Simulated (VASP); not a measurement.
# Os (Fd-3m) in VASP: further runs

Os is run at these levels: r2SCAN; tasks: single point.

All numbers are computed with VASP 6.6.1; they aren't measurements. Logs are shortened: lines on timing, memory, paths and dates and some standing lists are left out, and cuts for length are marked.

## 1. The cell of the first run

The structure is cubic, space group Fd-3m (No. 227). Conventional cell: a = 5.518 Å, b = 5.518 Å, c = 5.518 Å, α = 90.00°, β = 90.00°, γ = 90.00°. Within 3.2 Å of Os (site symmetry -43m) lie 4 Os at 2.39 Å.

This isn't the form of Os at room conditions, which is hcp.

## 2. Single point, r2SCAN

POSCAR reads:

```
Os
1.0
    0.0000000000      2.7592098171      2.7592098171
    2.7592098171      0.0000000000      2.7592098171
    2.7592098171      2.7592098171      0.0000000000
Os
2
Direct
    0.1250000000      0.1250000000      0.1250000000
    0.8750000000      0.8750000000      0.8750000000
```

INCAR.step1 reads:

```
SYSTEM = Os
PREC = Accurate ; ENCUT = 520
ISMEAR = -1 ; SIGMA = 0.1
LREAL = .False. ; LASPH = .True.
NELM = 80 ; NBANDS = 15
GGA = PE ; ALGO = Normal
EDIFF = 1E-4 ; LWAVE = .True.
LCHARG = .False.
```

INCAR.step2 reads:

```
SYSTEM = Os
PREC = Accurate ; ENCUT = 520
EDIFF = 1E-7 ; ISMEAR = -1
SIGMA = 0.1 ; LREAL = .False.
LASPH = .True. ; NELM = 80
ALGO = Normal ; ISIF = 2
LWAVE = .False. ; LCHARG = .True.
METAGGA = R2SCAN ; LMIXTAU = .True.
LELF = .True. ; LVHAR = .True.
NBANDS = 15 ; ISTART = 1
```

KPOINTS reads:

```
Automatic mesh
0
Gamma
  10 10 10
  0 0 0
```

Potentials or basis: VASP PAW PBE potentials, release 64 (Os).

The run is started by

```console
$ cat potpaw_PBE.64/Os/POTCAR > POTCAR
$ cp INCAR.step1 INCAR
$ mpirun -np 1 vasp_std > vasp.out
$ cp INCAR.step2 INCAR
$ mpirun -np 1 vasp_std > vasp.out
```

OUTCAR:

```text
SYSTEM = Os
   PREC = Accurate
   ENCUT = 520
   EDIFF = 1E-7
   ISMEAR = -1
   LREAL = .False.
   LASPH = .True.
   NELM = 80
   ISIF = 2
   METAGGA = R2SCAN
   ISTART = 1

 ion  position               nearest neighbor table
   1  0.125  0.125  0.125-   2 2.39   2 2.39   2 2.39   2 2.39
   2  0.875  0.875  0.875-   1 2.39   1 2.39   1 2.39   1 2.39

  LATTYP: Found a face centered cubic cell.
 ALAT       =     5.5184196342

  Lattice vectors:

 A1 = (   0.0000000000,   2.7592098171,   2.7592098171)
 A2 = (   2.7592098171,   0.0000000000,   2.7592098171)
 A3 = (   2.7592098171,   2.7592098171,   0.0000000000)

Analysis of symmetry for initial positions (statically):
=====================================================================
 Subroutine PRICEL returns:
 Original cell was already a primitive cell.

 Routine SETGRP: Setting up the symmetry group for a
 face centered cubic supercell.

 Subroutine GETGRP returns: Found 48 space group operations
 (whereof 12 operations were pure point group operations)
 out of a pool of 48 trial point group operations.

The static configuration has the point symmetry D_3d.
 The point group associated with its full space group is O_h .

Analysis of symmetry for dynamics (positions and initial velocities):
=====================================================================
 Subroutine PRICEL returns:
 Original cell was already a primitive cell.

 Routine SETGRP: Setting up the symmetry group for a
 face centered cubic supercell.

 Subroutine GETGRP returns: Found 48 space group operations
 (whereof 12 operations were pure point group operations)
 out of a pool of 48 trial point group operations.

The dynamic configuration has the point symmetry D_3d.
 The point group associated with its full space group is O_h .

 Subroutine INISYM returns: Found 48 space group operations
 (whereof 12 operations are pure point group operations),
 and found     1 'primitive' translations

----------------------------------------------------------------------------------------

                                     Primitive cell

  volume of cell :      42.0130

  direct lattice vectors                    reciprocal lattice vectors
     0.000000000  2.759209817  2.759209817    -0.181211301  0.181211301  0.181211301
     2.759209817  0.000000000  2.759209817     0.181211301 -0.181211301  0.181211301
     2.759209817  2.759209817  0.000000000     0.181211301  0.181211301 -0.181211301

  length of vectors
     3.902111945  3.902111945  3.902111945     0.313867180  0.313867180  0.313867180

  position of ions in fractional coordinates (direct lattice)
     0.125000000  0.125000000  0.125000000
     0.875000000  0.875000000  0.875000000

  ion indices of the primitive-cell ions
   primitive index   ion index
                 1           1
                 2           2

----------------------------------------------------------------------------------------

 KPOINTS: Automatic mesh

Automatic generation of k-mesh.
 Grid dimensions read from file:
 generate k-points for:   10   10   10

 Generating k-lattice:

  Cartesian coordinates                     Fractional coordinates (reciprocal lattice)
    -0.018121130  0.018121130  0.018121130     0.100000000  0.000000000  0.000000000
     0.018121130 -0.018121130  0.018121130     0.000000000  0.100000000  0.000000000
     0.018121130  0.018121130 -0.018121130     0.000000000  0.000000000  0.100000000

  Length of vectors
     0.031386718  0.031386718  0.031386718

  Shift w.r.t. Gamma in fractional coordinates (k-lattice)
     0.000000000  0.000000000  0.000000000

 Subroutine IBZKPT returns following result:
 ===========================================

 Found     47 irreducible k-points:

 Following reciprocal coordinates:
            Coordinates               Weight
  0.000000  0.000000  0.000000      1.000000
  0.100000  0.000000  0.000000      8.000000
  0.200000  0.000000  0.000000      8.000000
  0.300000  0.000000  0.000000      8.000000
  0.400000  0.000000  0.000000      8.000000
  0.500000  0.000000  0.000000      4.000000
[... 16 lines left out ...]
  0.300000  0.300000  0.000000      6.000000
  0.400000  0.300000  0.000000     24.000000
 [... further k-points ...]
   k-points           NKPTS =     47   k-points in BZ     NKDIM =     47   number of bands    NBANDS=     15
   number of dos      NEDOS =    301   number of ions     NIONS =      2
   total plane-waves  NPLWV =  27000
   dimension x,y,z NGX =    30 NGY =   30 NGZ =   30
   dimension x,y,z NGXF=    60 NGYF=   60 NGZF=   60
   ions per type =               2
   NGX,Y,Z   is equivalent  to a cutoff of  12.78, 12.78, 12.78 a.u.
   NGXF,Y,Z  is equivalent  to a cutoff of  25.56, 25.56, 25.56 a.u.
 SYSTEM =  Os
   PREC   = accura    normal or accurate (medium, high low for compatibility)
   ISTART =      1    job   : 0-new  1-cont  2-samecut
   ICHARG =      0    charge: 1-file 2-atom 10-const
   ISPIN  =      1    spin polarized calculation?
   LNONCOLLINEAR =      F non collinear calculations
   LSORBIT =      F    spin-orbit coupling
   LASPH  =      T    aspherical Exc in radial PAW
   ENCUT  =  520.0 eV  38.22 Ry    6.18 a.u.   7.26  7.26  7.26*2*pi/ulx,y,z
   NELM   =     80;   NELMIN=  2; NELMDL=  0     # of ELM steps
   EDIFF  = 0.1E-06   stopping-criterion for ELM
   LREAL  =      F    real-space projection
   EDIFFG = 0.1E-05   stopping-criterion for IOM
   NSW    =      0    number of steps for IOM
   IBRION =     -1    ionic relax: 0-MD 1-quasi-New 2-CG
   NFREE  =      0    steps in history (QN), initial steepest desc. (CG)
   ISIF   =      2    stress and relaxation
   ISYM   =      2    0-nonsym 1-usesym 2-fastsym
   POTIM  = 0.5000    time-step for ionic-motion
   TEBEG  =    0.0;   TEEND  =   0.0 temperature during run
   PSTRESS=    0.0 pullay stress
   NELECT =      16.0000    total number of electrons
   NUPDOWN=      -1.0000    fix difference up-down
   EMIN   =  10.00;   EMAX   =-10.00  energy-range for DOS
   EFERMI =   0.00;   METHOD = LEGACY
   ISMEAR =    -1;   SIGMA  =   0.10  broadening in eV -4-tet -1-fermi 0-gaus
   EFERMI_NEDOS =   21; number of points for ismear=-14 and -15
   IALGO  =     38    algorithm
   IMIX   =      4    mixing-type and parameters
     AMIX     =   0.40;   BMIX     =  1.00
     AMIX_MAG =   1.60;   BMIX_MAG =  1.00
  volume/ion in A,a.u.               =      21.01       141.76
  Fermi-wavevector in a.u.,A,eV,Ry     =   1.186643  2.242430 19.158659  1.408122
  Thomas-Fermi vector in A             =   2.322811
   LORBIT       =      0    0 simple, 1 ext, 2 COOP (PROOUT), +10 PAW based schemes
   METAGGA = R2SCAN    functional components
   LHFCALC =     F    Hartree Fock is set to
   AEXX    =    0.0000 exact exchange contribution
   IVDW    =     0    specifies the selected vdW correction
   LEPSILON=     F    determine dielectric tensor
   LRPA    =     F    only Hartree local field effects (RPA)
 non-spin polarized calculation
  energy-cutoff  :      520.00
  volume of cell :       42.01
 maximum number of plane-waves:      1158
 NGX is ok and might be reduce to    30

 number of electron      16.0000000 magnetization

 Free energy of the ion-electron system (eV)
  ---------------------------------------------------
  ext. energy  EPLUGINS =         0.00000000
  ---------------------------------------------------
  free energy    TOTEN  =      -103.56922327 eV

  energy without entropy =     -103.51664497  energy(sigma->0) =     -103.54293412

 E-fermi :   4.4531     XC(G=0): -12.1549

 val. band max:        4.3965106235   @ k =   0.5000   0.2000   0.0000
 cond. band min:       4.4620898340   @ k =   0.3000   0.2000   0.1000
 fundamental gap:      0.0655792105
 Fermi energy:         4.4531415810

 k-point     1 :       0.0000    0.0000    0.0000
  band No.  band energies     occupation
      1      -3.5129      2.00000
      2      -0.0572      2.00000
      3      -0.0572      2.00000
      4       0.6036      2.00000
      5       0.6036      2.00000
      6       0.6036      2.00000
      7       3.8870      1.99307
      8       3.8870      1.99307
      9       3.8870      1.99307
     10       7.1468      0.00000
     11       7.1468      0.00000
     12      16.5486      0.00000
     13      16.5625      0.00000
     14      17.9242      0.00000
     15      17.9242      0.00000

 k-point     2 :       0.1000    0.0000    0.0000
  band No.  band energies     occupation
      1      -3.3204      2.00000
      2      -0.1631      2.00000
      3      -0.1631      2.00000
      4       0.5810      2.00000
      5       0.7873      2.00000
      6       0.7873      2.00000
      7       3.6753      1.99916
      8       3.8562      1.99490
      9       3.8562      1.99490
     10       7.1299      0.00000
     11       7.1299      0.00000
     12      15.7046      0.00000
     13      16.4502      0.00000
     14      17.8250      0.00000
     15      17.8250      0.00000

 k-point     3 :       0.2000    0.0000    0.0000
  band No.  band energies     occupation
      1      -2.7790      2.00000
      2      -0.2620      2.00000
      3      -0.2620      2.00000
      4       0.5279      2.00000
      5       1.0348      2.00000
      6       1.0348      2.00000
      7       3.1855      1.99999
      8       3.8642      1.99448
      9       3.8642      1.99448
     10       7.0569      0.00000
     11       7.0569      0.00000
     12      13.3866      0.00000
     13      15.5883      0.00000
     14      16.9444      0.00000
     15      16.9444      0.00000

 k-point     4 :       0.3000    0.0000    0.0000
  band No.  band energies     occupation
      1      -2.0170      2.00000
      2      -0.2110      2.00000
      3      -0.2110      2.00000
      4       0.4536      2.00000
      5       1.0281      2.00000
      6       1.0281      2.00000
      7       2.7550      2.00000
      8       4.1068      1.93926
      9       4.1068      1.93926
     10       6.8817      0.00000
     11       6.8817      0.00000
     12      10.6881      0.00000
     13      15.1706      0.00000
     14      15.8271      0.00000
     15      15.8271      0.00000
[... 307 lines left out ...]
 k-point    22 :      -0.2000    0.2000    0.0000
  band No.  band energies     occupation
      1      -1.7330      2.00000
      2      -0.5507      2.00000
      3       0.1277      2.00000
      4       0.1781      2.00000
      5       0.7492      2.00000
      6       1.8017      2.00000
      7       3.0083      2.00000
      8       3.2664      1.99999
      9       4.8441      0.03932
     10       5.9024      0.00000
     11       7.4630      0.00000
     12      11.3470      0.00000
     13      12.0533      0.00000
     14      15.8573      0.00000
     15      15.9411      0.00000

 k-point    23 :       0.3000    0.3000    0.0000
  band No.  band energies     occupation
      1      -1.3183      2.00000
      2      -1.0565      2.00000
      3       0.5203      2.00000
      4       0.5203      2.00000
      5       1.0136      2.00000
      6       1.1387      2.00000
      7       2.0137      2.00000
      8       5.0393      0.00568
      9       5.0393      0.00568
     10       5.2861      0.00048
     11       7.5298      0.00000
     12      12.0503      0.00000
     13      12.0625      0.00000
     14      12.0625      0.00000
     15      15.2317      0.00000

 k-point    24 :       0.4000    0.3000    0.0000
  band No.  band energies     occupation
      1      -1.0419      2.00000
      2      -0.6101      2.00000
      3       0.1269      2.00000
      4       0.4512      2.00000
      5       1.0016      2.00000
      6       1.4777      2.00000
      7       2.1205      2.00000
      8       4.6434      0.25953
      9       5.3660      0.00022
     10       5.6975      0.00001
     11       7.5128      0.00000
     12      10.0811      0.00000
     13      11.0987      0.00000
     14      11.1742      0.00000
     15      15.6733      0.00000

 [... further k-points ...]

------------------------ aborting loop because EDIFF is reached ----------------------------------------

  FORCE on cell =-STRESS in cart. coord.  units (eV):
  Direction    XX          YY          ZZ          XY          YZ          ZX
  --------------------------------------------------------------------------------------
  -------------------------------------------------------------------------------------
  Total       -0.2862650     -0.2862650     -0.2862650     -0.0000000      0.0000000      0.0000000
  in kB      -10.9167833    -10.9167833    -10.9167833     -0.0000000      0.0000000      0.0000000
  external PRESSURE =     -10.9167833 kB  Pullay stress =       0.0000000 kB

 VOLUME and BASIS-vectors are now :
 -----------------------------------------------------------------------------
  energy-cutoff  :      520.00
  volume of cell :       42.01
      direct lattice vectors                 reciprocal lattice vectors
     0.000000000  2.759209817  2.759209817    -0.181211301  0.181211301  0.181211301
     2.759209817  0.000000000  2.759209817     0.181211301 -0.181211301  0.181211301
     2.759209817  2.759209817  0.000000000     0.181211301  0.181211301 -0.181211301

 POSITION                                       TOTAL-FORCE (eV/Angst)
 -----------------------------------------------------------------------------------
      0.68980      0.68980      0.68980        -0.000000     -0.000000     -0.000000
      4.82862      4.82862      4.82862         0.000000      0.000000      0.000000
 -----------------------------------------------------------------------------------
    total drift:                               -0.000000      0.000000      0.000000

  FREE ENERGIE OF THE ION-ELECTRON SYSTEM (eV)
  ---------------------------------------------------
  free  energy   TOTEN  =      -103.5692232692 eV

  energy  without entropy=     -103.5166449685  energy(sigma->0) =     -103.54293412
```

Wall time 88 s (1 thread of Intel Xeon 8481C, shared host); peak memory 0.18 GiB.

What came out:

* Free energy: -103.5692 eV
* Pressure: -1.1 GPa
* Band gap on the k mesh: zero (bands 8 and 9 overlap by 1.18 eV)

Levels at points of the mesh, in eV from the Fermi level:
| k point | band 4 | band 5 | band 6 | band 7 | band 8 | band 9 | band 10 | band 11 | band 12 | band 13 |
| --- | --- | --- | --- | --- | --- | --- | --- | --- | --- | --- |
| (0.00, 0.00, 0.00) | -3.85 | -3.85 | -3.85 | -0.57 | -0.57 | -0.57 | 2.69 | 2.69 | 12.10 | 12.11 |
| (0.50, 0.00, 0.00) | -4.11 | -4.09 | -4.09 | -1.55 | 0.36 | 0.36 | 1.97 | 1.97 | 3.10 | 10.32 |
| (0.50, 0.50, 0.00) | -4.04 | -3.01 | -3.01 | -1.41 | -1.41 | 2.36 | 2.36 | 3.65 | 3.65 | 4.45 |

Caveat: the PAW data sets were made with another functional, which shifts forces and pressure a little; spin-orbit coupling is left out, which moves the levels of the heavy elements.

## 3. Single point, r2SCAN (22.69 Å³/atom)

This run uses another cell than the first one, of 22.69 Å³/atom.

POSCAR reads:

```
Os
1.0
    0.0000000000      2.8309094514      2.8309094514
    2.8309094514      0.0000000000      2.8309094514
    2.8309094514      2.8309094514      0.0000000000
Os
2
Direct
    0.1250000000      0.1250000000      0.1250000000
    0.8750000000      0.8750000000      0.8750000000
```

INCAR.step1 reads:

```
PREC = Accurate
ENCUT = 520
ISMEAR = -1
SIGMA = 0.1
LREAL = False
LASPH = True
NELM = 100
NBANDS = 15
GGA = PE
ALGO = Normal
EDIFF = 1E-4
LWAVE = True
LCHARG = False
```

INCAR.step2 reads:

```
PREC = Accurate
ENCUT = 520
EDIFF = 1E-6
ISMEAR = -1
SIGMA = 0.1
LREAL = False
LASPH = True
NELM = 100
ALGO = Normal
ISIF = 2
LWAVE = False
LCHARG = False
METAGGA = R2SCAN
LMIXTAU = True
NBANDS = 15
ISTART = 1
```

KPOINTS reads:

```
regular mesh
0
Gamma
  11 11 11
```

Potentials or basis: VASP PAW PBE potentials, release 64 (Os).

The run is started by

```console
$ cat potpaw_PBE.64/Os/POTCAR > POTCAR
$ cp INCAR.step1 INCAR
$ mpirun -np 1 vasp_std > vasp.out
$ cp INCAR.step2 INCAR
$ mpirun -np 1 vasp_std > vasp.out
```

Wall time 82 s (1 thread of Intel Xeon 8481C, shared host); peak memory 0.19 GiB.

Results (log left out):

```yaml
Free_energy: -103.3898 eV
Pressure: -15.0 GPa
Band_gap_on_the_k_mesh: zero (bands 8 and 9 overlap by 0.94 eV)
```

Levels at points of the mesh, in eV from the Fermi level:
| k point | band 4 | band 5 | band 6 | band 7 | band 8 | band 9 | band 10 | band 11 | band 12 | band 13 |
| --- | --- | --- | --- | --- | --- | --- | --- | --- | --- | --- |
| (0.00, 0.00, 0.00) | -3.56 | -3.56 | -3.56 | -0.51 | -0.51 | -0.51 | 2.35 | 2.35 | 11.63 | 11.76 |

Caveat: the cell stands under tension; the PAW data sets were made with another functional, which shifts forces and pressure a little; spin-orbit coupling is left out, which moves the levels of the heavy elements.

The gap in the log of VASP goes by the Fermi energy; the results here count the filled bands.